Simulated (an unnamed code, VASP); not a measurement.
# One calculation of Mg11CdF24, two programs

The input INCAR:

```
SYSTEM = Mg11CdF24
  ALGO = Normal
  EDIFF = 1E-8
  ENCUT = 520
  GGA = PE
  ISIF = 2
  ISMEAR = -1
  LASPH = .True.
  LCHARG = .False.
  LEFG = .True.
  LREAL = Auto
  LUSENCCL = .False.
  LWAVE = .False.
  NBANDS = 125
  NELM = 100
  PREC = Accurate
  SIGMA = 0.01
```

The input KPOINTS:

```
k-points
0
Gamma
  3 3 2
  0 0 0
```

POSCAR

```
Mg11CdF24
1.0
    4.6151966100      4.6151966100      0.0000000000
   -4.6151966100      4.6151966100      0.0000000000
    0.0000000000      0.0000000000      9.1433505300
Cd Mg F
1 11 24
Direct
    0.5000000000      0.0000000000      0.1666666667
    0.5000000000      0.0000000000      0.5000000000
    0.5000000000      0.0000000000      0.8333333333
    0.0000000000      0.5000000000      0.1666666667
    0.0000000000      0.5000000000      0.5000000000
    0.0000000000      0.5000000000      0.8333333333
    0.0000000000      0.0000000000      0.0000000000
    0.0000000000      0.0000000000      0.3333333333
    0.0000000000      0.0000000000      0.6666666667
    0.5000000000      0.5000000000      0.0000000000
    0.5000000000      0.5000000000      0.3333333333
    0.5000000000      0.5000000000      0.6666666667
    0.6970798600      0.0000000000      0.0000000000
    0.6970798600      0.0000000000      0.3333333333
    0.6970798600      0.0000000000      0.6666666667
    0.1970798600      0.5000000000      0.0000000000
    0.1970798600      0.5000000000      0.3333333333
    0.1970798600      0.5000000000      0.6666666667
    0.5000000000      0.6970798600      0.1666666667
    0.5000000000      0.6970798600      0.5000000000
    0.5000000000      0.6970798600      0.8333333333
    0.0000000000      0.1970798600      0.1666666667
    0.0000000000      0.1970798600      0.5000000000
    0.0000000000      0.1970798600      0.8333333333
    0.3029201400      0.0000000000      0.0000000000
    0.3029201400      0.0000000000      0.3333333333
    0.3029201400      0.0000000000      0.6666666667
    0.8029201400      0.5000000000      0.0000000000
    0.8029201400      0.5000000000      0.3333333333
    0.8029201400      0.5000000000      0.6666666667
    0.5000000000      0.3029201400      0.1666666667
    0.5000000000      0.3029201400      0.5000000000
    0.5000000000      0.3029201400      0.8333333333
    0.0000000000      0.8029201400      0.1666666667
    0.0000000000      0.8029201400      0.5000000000
    0.0000000000      0.8029201400      0.8333333333
```

Input for the unnamed code:

```yaml
crystal:
  lattice:
    - [4.61519661, 4.61519661, 0.0]
    - [-4.61519661, 4.61519661, 0.0]
    - [0.0, 0.0, 9.14335053]
  atoms:
    - { symbol: Cd, position: [0.5, 0.0, 0.1666666667] }
    - { symbol: Mg, position: [0.5, 0.0, 0.5] }
    - { symbol: Mg, position: [0.5, 0.0, 0.8333333333] }
    - { symbol: Mg, position: [0.0, 0.5, 0.1666666667] }
    - { symbol: Mg, position: [0.0, 0.5, 0.5] }
    - { symbol: Mg, position: [0.0, 0.5, 0.8333333333] }
    - { symbol: Mg, position: [0.0, 0.0, 0.0] }
    - { symbol: Mg, position: [0.0, 0.0, 0.3333333333] }
    - { symbol: Mg, position: [0.0, 0.0, 0.6666666667] }
    - { symbol: Mg, position: [0.5, 0.5, 0.0] }
    - { symbol: Mg, position: [0.5, 0.5, 0.3333333333] }
    - { symbol: Mg, position: [0.5, 0.5, 0.6666666667] }
    - { symbol: F, position: [0.69707986, 0.0, 0.0] }
    - { symbol: F, position: [0.69707986, 0.0, 0.3333333333] }
    - { symbol: F, position: [0.69707986, 0.0, 0.6666666667] }
    - { symbol: F, position: [0.19707986, 0.5, 0.0] }
    - { symbol: F, position: [0.19707986, 0.5, 0.3333333333] }
    - { symbol: F, position: [0.19707986, 0.5, 0.6666666667] }
    - { symbol: F, position: [0.5, 0.69707986, 0.1666666667] }
    - { symbol: F, position: [0.5, 0.69707986, 0.5] }
    - { symbol: F, position: [0.5, 0.69707986, 0.8333333333] }
    - { symbol: F, position: [0.0, 0.19707986, 0.1666666667] }
    - { symbol: F, position: [0.0, 0.19707986, 0.5] }
    - { symbol: F, position: [0.0, 0.19707986, 0.8333333333] }
    - { symbol: F, position: [0.30292014, 0.0, 0.0] }
    - { symbol: F, position: [0.30292014, 0.0, 0.3333333333] }
    - { symbol: F, position: [0.30292014, 0.0, 0.6666666667] }
    - { symbol: F, position: [0.80292014, 0.5, 0.0] }
    - { symbol: F, position: [0.80292014, 0.5, 0.3333333333] }
    - { symbol: F, position: [0.80292014, 0.5, 0.6666666667] }
    - { symbol: F, position: [0.5, 0.30292014, 0.1666666667] }
    - { symbol: F, position: [0.5, 0.30292014, 0.5] }
    - { symbol: F, position: [0.5, 0.30292014, 0.8333333333] }
    - { symbol: F, position: [0.0, 0.80292014, 0.1666666667] }
    - { symbol: F, position: [0.0, 0.80292014, 0.5] }
    - { symbol: F, position: [0.0, 0.80292014, 0.8333333333] }
kpoints:
  mp_grid: { grid: [3, 3, 2] }
scf:
  occupations: { method: fermi_dirac, width: 0.01 }
hamiltonian:
  xc: pbe
  pseudopotentials: { kind: paw }
output:
  forces: true
  stress: true
  populations: true
  efg: { quadrupole_moments_barn: { Mg: 0.1994 }, contact_densities: true }
```

Alike in both runs: task electric field gradients; functional PBE; k mesh 3 × 3 × 2; occupations fermi-dirac, width 0.01 eV; no spin polarisation.

|  | VASP | unnamed code |
| --- | --- | --- |
| version | VASP 6.6.1 | unnamed code |
| potentials or method | VASP PAW PBE potentials, release 64 (Cd, Mg, F) | plane-wave PAW, scalar-relativistic |
| plane-wave cutoff (eV) | 520 | 420 |
| valence electrons in the cell | 202 | 298 |

The unnamed code gave:

- gap on the k mesh at the Fermi level (eV): 5.23
- pressure (GPa): 11.4
- traceless stress, the component that is largest in VASP (GPa): 1.33
- rms of the force components (eV/Å): 0.861
- size of Vzz on the site where it differs most (V/Å²): 58.1

Problem. What did VASP give for the same quantities?

Solution. gap on the k mesh at the Fermi level (eV): 5.19; pressure (GPa): 11.0; traceless stress, the component that is largest in VASP (GPa): 1.35; rms of the force components (eV/Å): 0.927; size of Vzz on the site where it differs most (V/Å²): 65.0.

Atom by atom the forces differ by 0.066 eV/Å (rms over components). VASP's potentials hold 202 valence electrons a cell and the unnamed code's 298, so a difference there can come from the potentials and not from the codes.

Time and hardware:

|  | unnamed code | VASP |
| --- | --- | --- |
| wall time | 77 s | not given |
| run on | 1 thread | 1 MPI rank |
| processor | Arm Neoverse V1 | Intel Xeon Platinum 8481C (Sapphire Rapids) |
| GPUs | none | 1 NVIDIA H100 GPU |
| launch command | `dft run input.yaml --threads 1 --pin off --max-ram 3072MiB --backend cpu --events-out ev --progress --plain --runs-dir out` | `mpirun -np 1 vasp_std > vasp.out` |

Each time is that of a single run on a shared host, so it is rough. A run may also have computed things that aren't shown. The unnamed code was a development build. These times show the scale of the cost.
